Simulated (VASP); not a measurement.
Input of a VASP 6.6.1 run:

The input INCAR:

```
SYSTEM = Al17N15
PREC     = Accurate       ! precision mode
ENCUT    = 520            ! plane-wave cutoff, eV
EDIFF    = 1E-6           ! SCF threshold, eV
ISMEAR   = -1             ! smearing method
SIGMA    = 0.01           ! smearing width, eV
LREAL    = Auto         
LASPH    = .True.         ! aspherical terms in the spheres
NELM     = 120            ! most SCF steps
ALGO     = Normal         ! electronic algorithm
ISIF     = 2              ! what is computed and relaxed
LWAVE    = .False.        ! write WAVECAR
LCHARG   = .False.        ! write CHGCAR
GGA      = PE             ! functional
NELECT   = 128.0        
NBANDS   = 85             ! bands
GGA_COMPAT= .False.
```

Contents of KPOINTS:

```
regular mesh
0
Gamma
  1 1 1
  0 0 0
```

POSCAR

```
Al17N15
1.0
    6.2595139128      0.0000000578      0.0000000000
   -3.1297570064      5.4208980350      0.0000000000
    0.0000000000      0.0000000000     10.0348065929
Al N
17 15
Direct
    0.3372952071      0.1633032964      0.2554166853
    0.1681751536      0.3334289721      0.5009142599
    0.3309621319      0.1711575963      0.7582773121
    0.1674909975      0.3336953355      1.0100836033
    0.3374613198      0.6732677608      0.2542964100
    0.1985713074      0.8510317668      0.5154363632
    0.3303075537      0.6624549011      0.7576833810
    0.1731612502      0.8366495120      0.9931712293
    0.8277366313      0.1638319872      0.2541071778
    0.6527699097      0.3046917414      0.5152101341
    0.8391161789      0.1713654819      0.7578759407
    0.6640097311      0.3276282735      0.9933148821
    0.8328361004      0.6680010196      0.1868851348
    0.6505461080      0.8508486726      0.5148466796
    0.8337924972      0.6700044173      0.4164435287
    0.8331594576      0.6692042826      0.6699756216
    0.6627437771      0.8382737099      0.9930453461
    0.3348622990      0.1690666318      0.4453643239
    0.1687126310      0.3324417750      0.1976543730
    0.3283779943      0.1722067090      0.9435080962
    0.1676135244      0.3336959515      0.6921523925
    0.3328320849      0.6711654953      0.4434148394
    0.1888792895      0.8418161868      0.1783877466
    0.3270479457      0.6583322959      0.9419981567
    0.1811772664      0.8413744565      0.7082868081
    0.8305519282      0.1682841913      0.4431451645
    0.6587219035      0.3121655521      0.1785552583
    0.8426337730      0.1740504093      0.9422523500
    0.6607985981      0.3209522745      0.7082847030
    0.6572519947      0.8435734587      0.1784095482
    0.8315794124      0.6690925808      0.9708166186
    0.6604519362      0.8414077994      0.7070768901
```

Potentials or basis: VASP PAW PBE potentials, release 64 (Al, N).

Command:

```console
$ cat potpaw_PBE.64/Al/POTCAR potpaw_PBE.64/N/POTCAR > POTCAR
$ mpirun -np 1 vasp_gam > vasp.out
```

**Question.** What does it give for the largest force?

**Answer.** 1.589 eV/Å.

Forces in eV/Å, atoms in the order of the input:
```
Al   0.201 -0.102 -0.749
Al  -0.336  0.185 -0.135
Al   0.201 -0.123 -0.269
Al  -0.111  0.056 -0.798
Al   0.042  0.041 -0.614
Al   0.212  0.162  0.230
Al   0.093  0.052 -0.379
Al  -0.090  0.132 -0.375
Al  -0.004 -0.077 -0.598
Al  -0.021 -0.286  0.218
Al   0.003 -0.107 -0.381
Al  -0.159  0.010 -0.374
Al   0.230 -0.136 -0.923
Al  -0.345  0.206  0.187
Al   0.034 -0.014  0.544
Al   0.174 -0.100 -0.038
Al  -0.171  0.096 -0.371
N    1.198 -0.682 -0.403
N   -0.094  0.046  1.044
N    0.091 -0.032  0.164
N   -0.115  0.085  0.104
N    0.059  0.863 -0.277
N   -0.335  0.101  0.566
N    0.202 -0.115  0.338
N   -0.109  0.089  0.129
N   -0.763 -0.483 -0.272
N   -0.239  0.236  0.547
N    0.205 -0.117  0.332
N   -0.155  0.057  0.125
N   -0.041  0.042  0.560
N    0.254 -0.137  1.562
N   -0.113  0.051  0.306
```

Caveat: the k points lie up to 1.16 Å⁻¹ apart, too coarse for converged energies, forces and pressures; the cell carries a net charge on a neutralising background, which shifts energy and pressure.

Timing: the PBE single point behind this (32 atoms in its input) took 70 s of wall time on one MPI rank of Intel Xeon 8481C. The host was shared with other jobs.
